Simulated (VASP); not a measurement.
## Be: electric field gradients with PBE

The system is Be.

```xyz
2
Lattice="0.0000 2.4807 2.4807 2.4807 0.0000 2.4807 2.4807 2.4807 0.0000" Properties=species:S:1:pos:R:3 pbc="T T T"
Be    0.0000    0.0000    0.0000
Be    1.2403    1.2403    1.2403
```

This isn't the form of Be at room conditions, which is hcp.

| Item | Value |
| --- | --- |
| Program | VASP 6.6.1 |
| Task | electric field gradients |
| Functional | PBE |
| Potentials or basis | VASP PAW PBE potentials, release 64 (Be) |
| Cutoff | 520 eV |
| k mesh | 13 × 13 × 13 |
| Occupations | fermi-dirac, width 0.08 eV |
| Spin | no spin polarisation |
| Dipole correction | no |
| Further INCAR settings | ALGO = Normal; EDIFF = 1e-08; NBANDS = 9 |

The pressure is -1.6 GPa and the band gap on the k mesh is zero (bands 2 and 3 overlap by 5.90 eV). The largest electric field gradient by atom is under 0.05 V/Å² on every atom.

Levels at points of the mesh, in eV from the Fermi level:
```tsv
k point	band 1	band 2	band 3	band 4	band 5	band 6	band 7
(0.00, 0.00, 0.00)	-7.12	4.65	4.65	4.65	7.15	7.15	7.15
```

It took 35 s on 1 thread of Intel Xeon 8259CL, on a shared host, peak memory 0.16 GiB.
